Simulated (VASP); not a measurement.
# Zn: single point with LDA

Crystal: Zn.

```
Zn
1.0
    -1.12429    1.56004    1.56004
     1.56004   -1.12429    1.56004
     1.56004    1.56004   -1.12429
Zn
1
Direct
  0.00000 0.00000 0.00000
```

| Quantity | Value |
| --- | --- |
| Program | VASP 6.6.1 |
| Task | single point |
| Functional | LDA |
| Potentials or basis | VASP PAW LDA potentials, release 64 (Zn) |
| Cutoff | 520 eV |
| k mesh | 22 × 22 × 22 |
| Occupations | gaussian, width 0.15 eV |
| Spin | no spin polarisation |

```yaml
Pressure: 5.9 GPa
Band_gap_on_the_k_mesh: zero (bands 6 and 7 overlap by 7.10 eV)
```

Stress tensor (GPa, compression positive):
```
 5.85 -3.62 -3.62
-3.62  5.85 -3.62
-3.62 -3.62  5.85
```

Levels at points of the mesh, in eV from the Fermi level:
| k point | band 3 | band 4 | band 5 | band 6 | band 7 | band 8 | band 9 | band 10 |
| --- | --- | --- | --- | --- | --- | --- | --- | --- |
| (0.00, 0.00, 0.00) | -8.47 | -7.15 | -7.04 | -7.04 | 14.91 | 15.51 | 15.51 | 18.47 |
| (0.50, 0.00, 0.00) | -7.29 | -7.27 | -7.02 | -3.54 | -2.37 | 16.22 | 16.56 | 19.40 |
| (0.50, 0.50, 0.00) | -7.39 | -7.24 | -6.64 | -0.69 | 2.47 | 4.59 | 9.30 | 20.24 |
| (0.50, 0.50, 0.50) | -7.78 | -6.65 | -6.65 | 4.73 | 4.73 | 7.21 | 10.10 | 10.27 |

Run time: 76 s on 1 thread of AMD EPYC 9R45 96-Core Processor (Zen 5), on a shared host, peak memory 0.22 GiB.

Caveat: the cell stands under pressure.
